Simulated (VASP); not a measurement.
Set up this calculation in VASP 6.6.1, as the native input.

* Task: single point
* Functional: PBE
* Potentials or basis: VASP PAW PBE potentials, release 64 (Co, Si)
* Cutoff: 600 eV
* k mesh: 8 × 8 × 8
* Occupations: gaussian, width 0.1 eV
* Spin: no spin polarisation
* Dipole correction: no
* Further INCAR settings: ALGO = Normal; EDIFF = 1e-06; NBANDS = 36

The structure of CoSi lies in POSCAR:

```
CoSi
1.0
    4.4450000000      0.0000000000      0.0000000000
    0.0000000000      4.4450000000      0.0000000000
    0.0000000000      0.0000000000      4.4450000000
Co Si
4 4
Direct
    0.1446161564      0.1446161564      0.1446161564
    0.3553838436      0.8553838436      0.6446161564
    0.6446161564      0.3553838436      0.8553838436
    0.8553838436      0.6446161564      0.3553838436
    0.8430317257      0.8430317257      0.8430317257
    0.6569682743      0.1569682743      0.3430317257
    0.3430317257      0.6569682743      0.1569682743
    0.1569682743      0.3430317257      0.6569682743
```

One way to write it, as run:

INCAR

```
SYSTEM = CoSi
PREC = Accurate
ENCUT = 600
EDIFF = 1E-6
ISMEAR = 0
SIGMA = 0.1
LREAL = .FALSE.
LASPH = .TRUE.
NELM = 120
ALGO = Normal
ISIF = 2
LWAVE = .FALSE.
LCHARG = .FALSE.
GGA = PE
NBANDS = 36
GGA_COMPAT = .FALSE.
```

KPOINTS

```
regular mesh
0
G
  8 8 8
  0 0 0
```

Potentials or basis: VASP PAW PBE potentials, release 64 (Co, Si).

Command:

```bash
$ cat potpaw_PBE.64/Co/POTCAR potpaw_PBE.64/Si/POTCAR > POTCAR
$ mpirun -np 1 vasp_std > vasp.out
```

Results of the run:

| Quantity | Value |
| --- | --- |
| Pressure | -2.2 GPa |
| Band gap on the k mesh | zero (bands 26 and 27 overlap by 0.21 eV) |

Wall time 3.3 min on 1 thread of Intel Xeon 8481C, on a shared host, peak memory 0.29 GiB.
